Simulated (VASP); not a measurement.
# GaAs (F-43m) in VASP: further runs

GaAs is run at these levels: PBEsol; tasks: single point, relaxation of cell and atoms.

Everything below comes from runs of VASP 6.6.1. Logs are shortened: lines on timing, memory, paths and dates and some standing lists are left out, and cuts for length are marked.

## Step 1: The cell of the first run

It takes space group F-43m (No. 216, cubic). Conventional cell: a = 5.687 Å, b = 5.687 Å, c = 5.687 Å, α = 90.00°, β = 90.00°, γ = 90.00°. Ga (site symmetry -43m) has 4 As at 2.46 Å within 3.3 Å. Within 3.3 Å of As (site symmetry -43m) lie 4 Ga at 2.46 Å.

## Step 2: Single point, PBEsol

Input file INCAR:

```
ALGO = Normal
EDIFF = 1E-6
ENCUT = 500
GGA = PS
GGA_COMPAT = False
ISIF = 2
ISMEAR = 0
LASPH = True
LCHARG = True
LELF = True
LREAL = False
LVHAR = True
LWAVE = False
NBANDS = 16
NELM = 120
PREC = Accurate
SIGMA = 0.01
```

Input file KPOINTS:

```
k-points
0
Gamma
  12 12 12
```

Input file POSCAR:

```
GaAs
1.0
    0.0000000000      2.8436945554      2.8436945554
    2.8436945554      0.0000000000      2.8436945554
    2.8436945554      2.8436945554      0.0000000000
Ga As
1 1
Direct
    0.0000000000      0.0000000000      0.0000000000
    0.7500000000      0.7500000000      0.7500000000
```

Potentials or basis: VASP PAW PBE potentials, release 64 (Ga_d, As).

On the command line:

```sh
$ cat potpaw_PBE.64/Ga_d/POTCAR potpaw_PBE.64/As/POTCAR > POTCAR
$ mpirun -np 1 vasp_std > vasp.out
```

OUTCAR:

```text
EDIFF = 1E-6
   ENCUT = 500
   GGA = PS
   ISIF = 2
   ISMEAR = 0
   LASPH = True
   LREAL = False
   NELM = 120
   PREC = Accurate

 ion  position               nearest neighbor table
   1  0.000  0.000  0.000-   2 2.46   2 2.46   2 2.46   2 2.46
   2  0.750  0.750  0.750-   1 2.46   1 2.46   1 2.46   1 2.46

  LATTYP: Found a face centered cubic cell.
 ALAT       =     5.6873891108

  Lattice vectors:

 A1 = (   0.0000000000,   2.8436945554,   2.8436945554)
 A2 = (   2.8436945554,   0.0000000000,   2.8436945554)
 A3 = (   2.8436945554,   2.8436945554,   0.0000000000)

Analysis of symmetry for initial positions (statically):
=====================================================================
 Subroutine PRICEL returns:
 Original cell was already a primitive cell.

 Routine SETGRP: Setting up the symmetry group for a
 face centered cubic supercell.

 Subroutine GETGRP returns: Found 24 space group operations
 (whereof 24 operations were pure point group operations)
 out of a pool of 48 trial point group operations.

The static configuration has the point symmetry T_d .

Analysis of symmetry for dynamics (positions and initial velocities):
=====================================================================
 Subroutine PRICEL returns:
 Original cell was already a primitive cell.

 Routine SETGRP: Setting up the symmetry group for a
 face centered cubic supercell.

 Subroutine GETGRP returns: Found 24 space group operations
 (whereof 24 operations were pure point group operations)
 out of a pool of 48 trial point group operations.

The dynamic configuration has the point symmetry T_d .

 Subroutine INISYM returns: Found 24 space group operations
 (whereof 24 operations are pure point group operations),
 and found     1 'primitive' translations

----------------------------------------------------------------------------------------

                                     Primitive cell

  volume of cell :      45.9916

  direct lattice vectors                    reciprocal lattice vectors
     0.000000000  2.843694555  2.843694555    -0.175827604  0.175827604  0.175827604
     2.843694555  0.000000000  2.843694555     0.175827604 -0.175827604  0.175827604
     2.843694555  2.843694555  0.000000000     0.175827604  0.175827604 -0.175827604

  length of vectors
[... 80 lines left out ...]
   ENCUT  =  500.0 eV  36.75 Ry    6.06 a.u.   7.33  7.33  7.33*2*pi/ulx,y,z
   NELM   =    120;   NELMIN=  2; NELMDL= -5     # of ELM steps
   EDIFF  = 0.1E-05   stopping-criterion for ELM
   LREAL  =      F    real-space projection
   EDIFFG = 0.1E-04   stopping-criterion for IOM
   NSW    =      0    number of steps for IOM
   IBRION =     -1    ionic relax: 0-MD 1-quasi-New 2-CG
   NFREE  =      0    steps in history (QN), initial steepest desc. (CG)
   ISIF   =      2    stress and relaxation
   ISYM   =      2    0-nonsym 1-usesym 2-fastsym
   POTIM  = 0.5000    time-step for ionic-motion
   TEBEG  =    0.0;   TEEND  =   0.0 temperature during run
   PSTRESS=    0.0 pullay stress
   NELECT =      18.0000    total number of electrons
   NUPDOWN=      -1.0000    fix difference up-down
   EMIN   =  10.00;   EMAX   =-10.00  energy-range for DOS
   EFERMI =   0.00;   METHOD = LEGACY
   ISMEAR =     0;   SIGMA  =   0.01  broadening in eV -4-tet -1-fermi 0-gaus
   EFERMI_NEDOS =   21; number of points for ismear=-14 and -15
   IALGO  =     38    algorithm
   IMIX   =      4    mixing-type and parameters
     AMIX     =   0.40;   BMIX     =  1.00
     AMIX_MAG =   1.60;   BMIX_MAG =  1.00
  volume/ion in A,a.u.               =      23.00       155.18
  Fermi-wavevector in a.u.,A,eV,Ry     =   1.197492  2.262932 19.510588  1.433988
  Thomas-Fermi vector in A             =   2.333406
   LORBIT       =      0    0 simple, 1 ext, 2 COOP (PROOUT), +10 PAW based schemes
   GGA     = PS    functional components
   LHFCALC =     F    Hartree Fock is set to
   AEXX    =    0.0000 exact exchange contribution
   IVDW    =     0    specifies the selected vdW correction
   LEPSILON=     F    determine dielectric tensor
   LRPA    =     F    only Hartree local field effects (RPA)
 non-spin polarized calculation
 Gauss-broadening in eV      SIGMA  =   0.01
  energy-cutoff  :      500.00
  volume of cell :       45.99
 maximum number of plane-waves:      1211
 NGX is ok and might be reduce to    30

 number of electron      17.9999985 magnetization

 Free energy of the ion-electron system (eV)
  ---------------------------------------------------
  ext. energy  EPLUGINS =         0.00000000
  ---------------------------------------------------
  free energy    TOTEN  =        -9.09098769 eV

  energy without entropy =       -9.09098769  energy(sigma->0) =       -9.09098769

 E-fermi :   3.7508     XC(G=0):  -9.6938

 val. band max:        3.6377741716   @ k =   0.0000   0.0000   0.0000
 cond. band min:       3.9616969214   @ k =   0.0000   0.0000   0.0000
 fundamental gap:      0.3239227498
 Fermi energy:         3.7508114899

 k-point     1 :       0.0000    0.0000    0.0000
  band No.  band energies     occupation
      1     -11.1038      2.00000
      2     -11.1038      2.00000
      3     -11.1038      2.00000
      4     -11.0280      2.00000
      5     -11.0280      2.00000
      6      -8.9874      2.00000
[... 433 lines left out ...]
      3     -11.0784      2.00000
      4     -11.0288      2.00000
      5     -11.0254      2.00000
      6      -7.0803      2.00000
[... 8 lines left out ...]
     15      13.8969      0.00000
     16      14.5519      0.00000

 [... further k-points ...]

------------------------ aborting loop because EDIFF is reached ----------------------------------------

  FORCE on cell =-STRESS in cart. coord.  units (eV):
  Direction    XX          YY          ZZ          XY          YZ          ZX
  --------------------------------------------------------------------------------------
  -------------------------------------------------------------------------------------
  Total       -0.2445795     -0.2445795     -0.2445795      0.0000000      0.0000000     -0.0000000
  in kB       -8.5202387     -8.5202387     -8.5202387      0.0000000      0.0000000     -0.0000000
  external PRESSURE =      -8.5202387 kB  Pullay stress =       0.0000000 kB

 VOLUME and BASIS-vectors are now :
 -----------------------------------------------------------------------------
  energy-cutoff  :      500.00
  volume of cell :       45.99
      direct lattice vectors                 reciprocal lattice vectors
     0.000000000  2.843694555  2.843694555    -0.175827604  0.175827604  0.175827604
     2.843694555  0.000000000  2.843694555     0.175827604 -0.175827604  0.175827604
     2.843694555  2.843694555  0.000000000     0.175827604  0.175827604 -0.175827604

 POSITION                                       TOTAL-FORCE (eV/Angst)
 -----------------------------------------------------------------------------------
      0.00000      0.00000      0.00000         0.000000      0.000000      0.000000
      4.26554      4.26554      4.26554        -0.000000     -0.000000     -0.000000
 -----------------------------------------------------------------------------------
    total drift:                               -0.000000     -0.000000     -0.000000

  FREE ENERGIE OF THE ION-ELECTRON SYSTEM (eV)
  ---------------------------------------------------
  free  energy   TOTEN  =        -9.0909876933 eV

  energy  without entropy=       -9.0909876933  energy(sigma->0) =       -9.09098769
```

Wall time 51 s (1 thread of Intel Xeon 8259CL, shared host); peak memory 0.2 GiB.

What came out:

```yaml
Free_energy: -9.0910 eV
Pressure: -0.9 GPa
Band_gap_on_the_k_mesh: 0.32 eV
```

Levels at points of the mesh, in eV from the valence-band top:
```csv
k point,band 6,band 7,band 8,band 9,band 10,band 11,band 12,band 13
"(0.00, 0.00, 0.00)",-12.63,0.00,0.00,0.00,0.32,3.69,3.69,3.69
"(0.50, 0.00, 0.00)",-10.90,-6.58,-1.12,-1.12,0.88,4.58,4.58,7.56
"(0.50, 0.50, 0.00)",-10.18,-6.77,-2.64,-2.64,1.38,1.58,9.99,9.99
```

Caveat: semilocal functionals underestimate gaps, and a narrow one can read as zero; the PAW data sets were made with another functional, which shifts forces and pressure a little.

## Step 3: Relaxation of cell and atoms, PBEsol, target pressure -1 GPa, at which the enthalpy is minimised

This run uses another cell than the first one, of 22.65 Å³/atom.

Input file INCAR:

```
SYSTEM = GaAs
ALGO = Normal
EDIFF = 1E-7
EDIFFG = -0.001
ENCUT = 500
GGA = PS
GGA_COMPAT = .FALSE.
IBRION = 2
ISIF = 3
ISMEAR = 0
LASPH = .TRUE.
LCHARG = .FALSE.
LREAL = .FALSE.
LWAVE = .FALSE.
NELM = 120
NELMIN = 4
NSW = 80
PREC = Accurate
PSTRESS = -10.0
SIGMA = 0.01
```

Input file KPOINTS:

```
k-points
0
G
  12 12 12
  0 0 0
```

Input file POSCAR:

```
GaAs
1.0
    0.0000000000      2.8295586684      2.8295586684
    2.8295586684      0.0000000000      2.8295586684
    2.8295586684      2.8295586684      0.0000000000
Ga As
1 1
Direct
    0.0000000000      0.0000000000      0.0000000000
    0.7500000000      0.7500000000      0.7500000000
```

Potentials or basis: VASP PAW PBE potentials, release 64 (Ga_d, As).

On the command line:

```sh
$ cat potpaw_PBE.64/Ga_d/POTCAR potpaw_PBE.64/As/POTCAR > POTCAR
$ mpirun -np 1 vasp_std > vasp.out
```

Wall time 3.4 min (1 thread of Intel Xeon 8259CL, shared host); peak memory 0.2 GiB.

The run converged. Its results:

```yaml
Free_energy: -9.0904 eV
Relaxed_volume: 23.04 Å³/atom
Relaxed_cell: a = 4.024 Å, b = 4.024 Å, c = 4.024 Å, α = 60.00°, β = 60.00°, γ = 60.00°
Space_group_after_relaxing_to_0.1_Å: F-43m (No. 216)
Energy_change_on_relaxing_the_run_minimises_the_enthalpy: +1.0 meV/atom
Ionic_steps: 12
Pressure_after_relaxing: -1.0 GPa
Band_gap_on_the_k_mesh: 0.31 eV
```

Step by step:
```
step  energy change (eV)  largest force (eV/Å)  pressure (GPa)  volume (Å³)
   1              0.0000                0.0000            0.14        45.31
   2              0.0042                0.0000           -1.38        46.38
   3              0.0021                0.0000           -1.01        46.10
   4              0.0020                0.0000           -0.97        46.08
   5              0.0020                0.0000           -0.98        46.08
   6              0.0021                0.0000           -0.98        46.09
   7              0.0021                0.0000           -0.98        46.09
   8              0.0021                0.0000           -0.98        46.09
   9              0.0021                0.0000           -0.98        46.09
  10              0.0021                0.0000           -0.99        46.09
  11              0.0021                0.0000           -0.99        46.09
  12              0.0021                0.0000           -0.99        46.09
```

Final structure:
```
CELL_PARAMETERS angstrom
0.00000 2.84571 2.84571
2.84571 0.00000 2.84571
2.84571 2.84571 0.00000
ATOMIC_POSITIONS crystal
Ga 0.00000 0.00000 0.00000
As 0.75000 0.75000 0.75000
```

Levels at points of the mesh, in eV from the valence-band top:
```
           k point  band 7  band 8  band 9  band 10  band 11  band 12
(0.00, 0.00, 0.00)    0.00    0.00    0.00     0.31     3.69     3.69
(0.50, 0.00, 0.00)   -6.57   -1.12   -1.12     0.87     4.58     4.58
(0.50, 0.50, 0.00)   -6.76   -2.63   -2.63     1.39     1.58     9.97
```

Caveat: the cell is relaxed towards a set pressure, so the run minimises the enthalpy, not the energy; semilocal functionals underestimate gaps, and a narrow one can read as zero; the PAW data sets were made with another functional, which shifts forces and pressure a little.
